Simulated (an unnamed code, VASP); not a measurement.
SnO in VASP and in the unnamed code

INCAR

```
PREC     = Accurate       # precision mode
ENCUT    = 520            # plane-wave cutoff, eV
EDIFF    = 1E-6           # SCF threshold, eV
ISMEAR   = 0              # smearing method
SIGMA    = 0.15           # smearing width, eV
LREAL    = False          # projectors in reciprocal space
LASPH    = True           # aspherical terms in the spheres
NELM     = 60             # most SCF steps
ALGO     = Normal         # electronic algorithm
ISIF     = 2              # what is computed and relaxed
LWAVE    = False          # write WAVECAR
LCHARG   = True           # write CHGCAR
GGA      = PS             # functional
IVDW     = 12             # dispersion correction
LELF     = True           # ELF
LVHAR    = True         
NBANDS   = 28             # bands
```

The input KPOINTS:

```
regular mesh
0
Gamma
  14 14 12
```

File POSCAR:

```
SnO
1.0
    3.6831088220      0.0000000000      0.0000000000
    0.0000000000      3.6831088220      0.0000000000
    0.0000000000      0.0000000000      5.1532524170
Sn O
2 2
Direct
    0.0000000000      0.5000000000      0.2385000000
    0.5000000000      0.0000000000      0.7615000000
    0.0000000000      0.0000000000      0.0000000000
    0.5000000000      0.5000000000      0.0000000000
```

Input for the unnamed code:

```yaml
crystal:
  lattice:
    - [3.683108822, 0.0, 0.0]
    - [0.0, 3.683108822, 0.0]
    - [0.0, 0.0, 5.153252417]
  atoms:
    - { symbol: Sn, position: [0.0, 0.5, 0.2385] }
    - { symbol: Sn, position: [0.5, 0.0, 0.7615] }
    - { symbol: O, position: [0.0, 0.0, 0.0] }
    - { symbol: O, position: [0.5, 0.5, 0.0] }
basis:
  ecutwfc: 420
kpoints:
  mp_grid: { grid: [14, 14, 12] }
hamiltonian:
  xc: pbesol
  dispersion: d3bj
scf:
  occupations: { method: gaussian, width: 0.15 }
output:
  forces: true
  stress: true
  eigenvalues: true
```

Alike in both runs: task single point; functional PBEsol; dispersion D3(BJ); k mesh 14 × 14 × 12; occupations gaussian, width 0.15 eV; no spin polarisation.

|  | VASP | unnamed code |
| --- | --- | --- |
| version | VASP 6.6.1 | unnamed code |
| potentials or method | VASP PAW PBE potentials, release 64 (Sn_d, O) | scalar-relativistic, plane waves, PAW |
| plane-wave cutoff (eV) | 520 | 420 |
| valence electrons in the cell | 40 | 40 |

```csv
,VASP,unnamed code,unnamed code less VASP
gap on the k mesh at the Fermi level (eV),none,none,-
pressure (GPa),-0.6,-0.8,-0.25
"traceless stress, the component that is largest in VASP (GPa)",-5.63,-5.69,-0.053
rms of the force components (eV/Å),0.183,0.218,+0.0353
```

VASP's potentials were made for PBE, not for PBEsol. Atom by atom the forces differ by 0.035 eV/Å (rms over components). A gap of «none» marks a metal or a gap that the smearing closes.

Run times:

- unnamed code: 25 s of wall time on 1 thread of an Arm Neoverse V1, started by `dft run input.yaml --threads 1 --pin off --max-ram 2560MiB --backend cpu --events-out ev --progress --plain --runs-dir out`.

Each run was timed once on a shared host, so it is rough. A time includes anything else that the run computed. The unnamed code was a development build.
